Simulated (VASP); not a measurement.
# Ba (Im-3m) in VASP: single point with PBE

Aim: the single point of Ba with PBE.

All numbers are computed with VASP 6.6.1; they aren't measurements. Logs are shortened: lines on timing, memory, paths and dates and some standing lists are left out, and cuts for length are marked.

**1. The cell of the first run**

Symmetry: Im-3m, No. 229, cubic system. The conventional cell has a = 5.025 Å, b = 5.025 Å, c = 5.025 Å, α = 90.00°, β = 90.00°, γ = 90.00°. Within 5.7 Å of Ba (site symmetry m-3m) lie 14 Ba at 4.35 to 5.02 Å.

**2. Single point, PBE**

Contents of INCAR:

```
SYSTEM = Ba
PREC     = Accurate       ! precision mode
ENCUT    = 520            ! plane-wave cutoff, eV
EDIFF    = 1E-7           ! SCF threshold, eV
ISMEAR   = -1             ! smearing method
SIGMA    = 0.05           ! smearing width, eV
LREAL    = .False.        ! projectors in reciprocal space
LASPH    = .True.         ! aspherical terms in the spheres
NELM     = 60             ! most SCF steps
ALGO     = Normal         ! electronic algorithm
ISIF     = 2              ! what is computed and relaxed
LWAVE    = .False.        ! write WAVECAR
LCHARG   = .False.        ! write CHGCAR
GGA      = PE             ! functional
NBANDS   = 17             ! bands
```

Contents of KPOINTS:

```
regular mesh
0
Gamma
  9 9 5
  0 0 0
```

Contents of POSCAR:

```
Ba
1.0
   -2.5124974217      2.5124974217      2.5124974217
    2.5124974217     -2.5124974217      2.5124974217
    5.0249948434      5.0249948434      0.0000000000
Ba
2
Direct
    0.0000000000      0.0000000000      0.0000000000
    0.5000000000      0.5000000000      0.5000000000
```

Potentials or basis: VASP PAW PBE potentials, release 64 (Ba_sv).

Run with:

```
$ cat potpaw_PBE.64/Ba_sv/POTCAR > POTCAR
$ mpirun -np 1 vasp_std > vasp.out
```

OUTCAR:

```text
SYSTEM = Ba
   PREC = Accurate
   ENCUT = 520
   EDIFF = 1E-7
   ISMEAR = -1
   LREAL = .False.
   LASPH = .True.
   NELM = 60
   ISIF = 2
   GGA = PE

 ion  position               nearest neighbor table
   1  0.000  0.000  0.000-   2 4.35   2 4.35   2 4.35   2 4.35
   2  0.500  0.500  0.500-   1 4.35   1 4.35   1 4.35   1 4.35

  LATTYP: Found a base centered orthorhombic cell.
 ALAT       =     5.0249948434
 B/A-ratio  =     1.4142135624
 C/A-ratio  =     1.4142135624

  Lattice vectors:

 A1 = (  -2.5124974217,   2.5124974217,   2.5124974217)
 A2 = (   2.5124974217,  -2.5124974217,   2.5124974217)
 A3 = (   5.0249948434,   5.0249948434,   0.0000000000)

Analysis of symmetry for initial positions (statically):
=====================================================================
 Subroutine PRICEL returns following result:

  LATTYP: Found a body centered cubic cell.
 ALAT       =     5.0249948434

  Lattice vectors:

 A1 = (  -2.5124974217,   2.5124974217,  -2.5124974217)
 A2 = (  -2.5124974217,  -2.5124974217,   2.5124974217)
 A3 = (   2.5124974217,   2.5124974217,   2.5124974217)

   2 primitive cells build up your supercell.

 Routine SETGRP: Setting up the symmetry group for a
 base centered orthorhombic supercell.

 Subroutine GETGRP returns: Found  8 space group operations
 (whereof  8 operations were pure point group operations)
 out of a pool of  8 trial point group operations.

The static configuration has the point symmetry D_2h.

Analysis of symmetry for dynamics (positions and initial velocities):
=====================================================================
 Subroutine PRICEL returns following result:

  LATTYP: Found a body centered cubic cell.
 ALAT       =     5.0249948434

  Lattice vectors:

 A1 = (  -2.5124974217,   2.5124974217,  -2.5124974217)
 A2 = (  -2.5124974217,  -2.5124974217,   2.5124974217)
 A3 = (   2.5124974217,   2.5124974217,   2.5124974217)

   2 primitive cells build up your supercell.

 Routine SETGRP: Setting up the symmetry group for a
 base centered orthorhombic supercell.

 Subroutine GETGRP returns: Found  8 space group operations
 (whereof  8 operations were pure point group operations)
 out of a pool of  8 trial point group operations.

The dynamic configuration has the point symmetry D_2h.

 Subroutine INISYM returns: Found  8 space group operations
 (whereof  8 operations are pure point group operations),
 and found     2 'primitive' translations

----------------------------------------------------------------------------------------

                                     Primitive cell

  volume of cell :      63.4420

  direct lattice vectors                    reciprocal lattice vectors
    -2.512497422  2.512497422 -2.512497422    -0.199005179  0.199005179  0.000000000
    -2.512497422 -2.512497422  2.512497422    -0.199005179  0.000000000  0.199005179
     2.512497422  2.512497422  2.512497422     0.000000000  0.199005179  0.199005179

  length of vectors
     4.351773188  4.351773188  4.351773188     0.281435824  0.281435824  0.281435824

  position of ions in fractional coordinates (direct lattice)
     0.000000000  0.000000000  0.000000000

  ion indices of the primitive-cell ions
   primitive index   ion index
                 1           1

----------------------------------------------------------------------------------------

 KPOINTS: regular mesh

Automatic generation of k-mesh.
 Grid dimensions read from file:
 generate k-points for:    9    9    5

 Generating k-lattice:

  Cartesian coordinates                     Fractional coordinates (reciprocal lattice)
    -0.011055843  0.011055843  0.022111687     0.111111111  0.000000000  0.000000000
     0.011055843 -0.011055843  0.022111687     0.000000000  0.111111111  0.000000000
     0.019900518  0.019900518  0.000000000     0.000000000  0.000000000  0.200000000

  Length of vectors
     0.027081175  0.027081175  0.028143582

  Shift w.r.t. Gamma in fractional coordinates (k-lattice)
     0.000000000  0.000000000  0.000000000

 Subroutine IBZKPT returns following result:
 ===========================================

 Found     75 irreducible k-points:

 Following reciprocal coordinates:
            Coordinates               Weight
  0.000000  0.000000  0.000000      1.000000
  0.111111  0.000000  0.000000      4.000000
  0.222222  0.000000  0.000000      4.000000
  0.333333  0.000000  0.000000      4.000000
  0.444444  0.000000  0.000000      4.000000
  0.111111  0.111111  0.000000      2.000000
[... 16 lines left out ...]
 -0.333333  0.333333  0.000000      2.000000
  0.444444  0.444444  0.000000      2.000000
 [... further k-points ...]
   k-points           NKPTS =     75   k-points in BZ     NKDIM =     75   number of bands    NBANDS=     17
   number of dos      NEDOS =    301   number of ions     NIONS =      2
   total plane-waves  NPLWV =  55296
   dimension x,y,z NGX =    32 NGY =   32 NGZ =   54
   dimension x,y,z NGXF=    64 NGYF=   64 NGZF=  108
   ions per type =               2
   NGX,Y,Z   is equivalent  to a cutoff of  12.22, 12.22, 12.63 a.u.
   NGXF,Y,Z  is equivalent  to a cutoff of  24.45, 24.45, 25.27 a.u.
 SYSTEM =  Ba
   PREC   = accura    normal or accurate (medium, high low for compatibility)
   ISTART =      0    job   : 0-new  1-cont  2-samecut
   ICHARG =      2    charge: 1-file 2-atom 10-const
   ISPIN  =      1    spin polarized calculation?
   LNONCOLLINEAR =      F non collinear calculations
   LSORBIT =      F    spin-orbit coupling
   LASPH  =      T    aspherical Exc in radial PAW
   ENCUT  =  520.0 eV  38.22 Ry    6.18 a.u.   8.09  8.09 13.21*2*pi/ulx,y,z
   NELM   =     60;   NELMIN=  2; NELMDL= -5     # of ELM steps
   EDIFF  = 0.1E-06   stopping-criterion for ELM
   LREAL  =      F    real-space projection
   EDIFFG = 0.1E-05   stopping-criterion for IOM
   NSW    =      0    number of steps for IOM
   IBRION =     -1    ionic relax: 0-MD 1-quasi-New 2-CG
   NFREE  =      0    steps in history (QN), initial steepest desc. (CG)
   ISIF   =      2    stress and relaxation
   ISYM   =      2    0-nonsym 1-usesym 2-fastsym
   POTIM  = 0.5000    time-step for ionic-motion
   TEBEG  =    0.0;   TEEND  =   0.0 temperature during run
   PSTRESS=    0.0 pullay stress
   NELECT =      20.0000    total number of electrons
   NUPDOWN=      -1.0000    fix difference up-down
   EMIN   =  10.00;   EMAX   =-10.00  energy-range for DOS
   EFERMI =   0.00;   METHOD = LEGACY
   ISMEAR =    -1;   SIGMA  =   0.05  broadening in eV -4-tet -1-fermi 0-gaus
   EFERMI_NEDOS =   21; number of points for ismear=-14 and -15
   IALGO  =     38    algorithm
   IMIX   =      4    mixing-type and parameters
     AMIX     =   0.40;   BMIX     =  1.00
     AMIX_MAG =   1.60;   BMIX_MAG =  1.00
  volume/ion in A,a.u.               =      63.44       428.13
  Fermi-wavevector in a.u.,A,eV,Ry     =   0.884333  1.671147 10.640368  0.782045
  Thomas-Fermi vector in A             =   2.005219
   LORBIT       =      0    0 simple, 1 ext, 2 COOP (PROOUT), +10 PAW based schemes
   GGA     = PE    functional components
   LHFCALC =     F    Hartree Fock is set to
   AEXX    =    0.0000 exact exchange contribution
   IVDW    =     0    specifies the selected vdW correction
   LEPSILON=     F    determine dielectric tensor
   LRPA    =     F    only Hartree local field effects (RPA)
 non-spin polarized calculation
  energy-cutoff  :      520.00
  volume of cell :      126.88
 maximum number of plane-waves:      3441
   NGX = 17   NGY = 17   NGZ = 27

 number of electron      20.0000000 magnetization

 Free energy of the ion-electron system (eV)
  ---------------------------------------------------
  ext. energy  EPLUGINS =         0.00000000
  ---------------------------------------------------
  free energy    TOTEN  =        -3.82615535 eV

  energy without entropy =       -3.80633498  energy(sigma->0) =       -3.81624516

 E-fermi :   1.6241     XC(G=0):  -7.3869

 val. band max:        1.6124873637   @ k =   0.4444   0.3333   0.4000
 cond. band min:       1.6259785625   @ k =   0.3333   0.3333   0.4000
 fundamental gap:      0.0134911988
 Fermi energy:         1.6240910853

 k-point     1 :       0.0000    0.0000    0.0000
  band No.  band energies     occupation
      1     -27.2741      2.00000
      2     -27.2320      2.00000
      3     -12.6773      2.00000
      4     -12.3726      2.00000
      5     -12.2290      2.00000
      6     -12.2280      2.00000
[... 9 lines left out ...]
     16       4.8066      0.00000
     17       4.8377      0.00000

 k-point     2 :       0.1111    0.0000    0.0000
  band No.  band energies     occupation
      1     -27.2704      2.00000
      2     -27.2308      2.00000
      3     -12.6599      2.00000
      4     -12.3898      2.00000
      5     -12.2703      2.00000
      6     -12.2488      2.00000
[... 9 lines left out ...]
     16       4.6110      0.00000
     17       4.6858      0.00000

 k-point     3 :       0.2222    0.0000    0.0000
  band No.  band energies     occupation
      1     -27.2605      2.00000
      2     -27.2283      2.00000
      3     -12.6109      2.00000
      4     -12.4524      2.00000
      5     -12.3779      2.00000
      6     -12.2761      2.00000
[... 9 lines left out ...]
     16       4.3606      0.00000
     17       4.7377      0.00000

 k-point     4 :       0.3333    0.0000    0.0000
  band No.  band energies     occupation
      1     -27.2479      2.00000
      2     -27.2268      2.00000
      3     -12.5394      2.00000
      4     -12.5388      2.00000
      5     -12.4981      2.00000
      6     -12.3131      2.00000
[... 9 lines left out ...]
     16       5.0022      0.00000
     17       5.1259      0.00000

 k-point     5 :       0.4444    0.0000    0.0000
  band No.  band energies     occupation
      1     -27.2364      2.00000
      2     -27.2290      2.00000
      3     -12.5927      2.00000
      4     -12.5796      2.00000
      5     -12.4578      2.00000
      6     -12.3790      2.00000
[... 9 lines left out ...]
     16       4.8102      0.00000
     17       5.2372      0.00000

 k-point     6 :       0.1111    0.1111    0.0000
  band No.  band energies     occupation
      1     -27.2644      2.00000
      2     -27.2309      2.00000
      3     -12.6250      2.00000
      4     -12.4064      2.00000
      5     -12.3016      2.00000
      6     -12.2809      2.00000
[... 9 lines left out ...]
     16       3.9785      0.00000
     17       5.0252      0.00000
[... 281 lines left out ...]
 k-point    21 :       0.4444    0.3333    0.0000
  band No.  band energies     occupation
      1     -27.2319      2.00000
      2     -27.2090      2.00000
      3     -12.6181      2.00000
      4     -12.5535      2.00000
      5     -12.5061      2.00000
      6     -12.4745      2.00000
[... 9 lines left out ...]
     16       5.0357      0.00000
     17       5.2737      0.00000

 k-point    22 :      -0.4444    0.3333    0.0000
  band No.  band energies     occupation
      1     -27.2364      2.00000
      2     -27.2061      2.00000
      3     -12.6195      2.00000
      4     -12.5463      2.00000
      5     -12.5457      2.00000
      6     -12.4729      2.00000
[... 9 lines left out ...]
     16       5.2311      0.00000
     17       5.3278      0.00000

 k-point    23 :      -0.3333    0.3333    0.0000
  band No.  band energies     occupation
      1     -27.2426      2.00000
      2     -27.2087      2.00000
      3     -12.5751      2.00000
      4     -12.5692      2.00000
      5     -12.4993      2.00000
      6     -12.4641      2.00000
[... 9 lines left out ...]
     16       4.7714      0.00000
     17       5.0514      0.00000

 k-point    24 :       0.4444    0.4444    0.0000
  band No.  band energies     occupation
      1     -27.2317      2.00000
      2     -27.2027      2.00000
      3     -12.6620      2.00000
      4     -12.5405      2.00000
      5     -12.5304      2.00000
      6     -12.5284      2.00000
[... 9 lines left out ...]
     16       5.2543      0.00000
     17       5.3943      0.00000

 [... further k-points ...]

------------------------ aborting loop because EDIFF is reached ----------------------------------------

  FORCE on cell =-STRESS in cart. coord.  units (eV):
  Direction    XX          YY          ZZ          XY          YZ          ZX
  --------------------------------------------------------------------------------------
  -------------------------------------------------------------------------------------
  Total        0.0394091      0.0394091      0.0239290     -0.0012923      0.0000000      0.0000000
  in kB        0.4976229      0.4976229      0.3021542     -0.0163185      0.0000000      0.0000000
  external PRESSURE =       0.4324667 kB  Pullay stress =       0.0000000 kB

 VOLUME and BASIS-vectors are now :
 -----------------------------------------------------------------------------
  energy-cutoff  :      520.00
  volume of cell :      126.88
      direct lattice vectors                 reciprocal lattice vectors
    -2.512497422  2.512497422  2.512497422    -0.099502590  0.099502590  0.199005179
     2.512497422 -2.512497422  2.512497422     0.099502590 -0.099502590  0.199005179
     5.024994843  5.024994843  0.000000000     0.099502590  0.099502590  0.000000000

 POSITION                                       TOTAL-FORCE (eV/Angst)
 -----------------------------------------------------------------------------------
      0.00000      0.00000      0.00000         0.000000     -0.000000     -0.000000
      2.51250      2.51250      2.51250        -0.000000      0.000000      0.000000
 -----------------------------------------------------------------------------------
    total drift:                               -0.000000     -0.000000      0.000000

  FREE ENERGIE OF THE ION-ELECTRON SYSTEM (eV)
  ---------------------------------------------------
  free  energy   TOTEN  =        -3.8261553454 eV

  energy  without entropy=       -3.8063349834  energy(sigma->0) =       -3.81624516
```

Run time: 76 s. Hardware: 1 thread of AMD EPYC 9R45 (Zen 5), shared host; peak memory 0.27 GiB.

Results:

```yaml
Free_energy: -3.8262 eV
Pressure: 0.0 GPa
Band_gap_on_the_k_mesh: zero (bands 10 and 11 overlap by 0.95 eV)
```

Caveat: spin-orbit coupling is left out, which moves the levels of the heavy elements.
